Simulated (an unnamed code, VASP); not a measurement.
**SiC: VASP beside the unnamed code**

```
CELL_PARAMETERS angstrom
3.07847 0.00000 0.00000
-1.53924 2.66603 0.00000
0.00000 0.00000 15.10692
ATOMIC_POSITIONS crystal
Si 0.33333 0.66667 0.83299
Si 0.66667 0.33333 0.33299
Si 0.66667 0.33333 0.66650
Si 0.33333 0.66667 0.16650
Si 0.00000 0.00000 0.49972
Si 0.00000 0.00000 0.99972
C 0.00000 0.00000 0.87437
C 0.00000 0.00000 0.37437
C 0.33333 0.66667 0.70800
C 0.66667 0.33333 0.20800
C 0.66667 0.33333 0.54153
C 0.33333 0.66667 0.04153
```

Alike in both runs: functional r2SCAN; k mesh 12 × 12 × 2; occupations gaussian, width 0.02 eV; no spin polarisation.

The unnamed code relaxed the structure, and its values are those at the end. VASP's run is a single point on that final structure, the one shown.

|  | VASP | unnamed code |
| --- | --- | --- |
| version | VASP 6.6.1 | unnamed code |
| potentials or method | VASP PAW PBE potentials, release 64 (Si, C) | scalar-relativistic, plane waves, PAW |
| plane-wave cutoff (eV) | 660 | 500 |
| valence electrons in the cell | 48 | 48 |

The unnamed code gave:

```
gap on the k mesh at the Fermi level (eV) : 2.39
least direct gap on the mesh (eV)         : 3.54
pressure (GPa)                            : 0.0
```

What did VASP give for the same quantities?

gap on the k mesh at the Fermi level (eV): 2.40; least direct gap on the mesh (eV): 3.56; pressure (GPa): -0.4.

VASP's potentials were made for PBE, not for r2SCAN.

How long it took:

|  | VASP | unnamed code |
| --- | --- | --- |
| wall time | not given | 15 s |
| run on | 1 core | 4 threads |
| processor | virtual AMD Turin | Intel Xeon 6975P-C (Granite Rapids) |
| launch command | `mpirun -np 1 vasp_std > vasp.out` | `dft run input.yaml --threads 4 --pin off --max-ram 10240MiB --backend cpu --events-out ev --progress --plain --runs-dir out` |

Each time is that of a single run on a shared host, so it is rough. The unnamed code's time covers its whole relaxation, of 4 steps. The unnamed code was a development build.
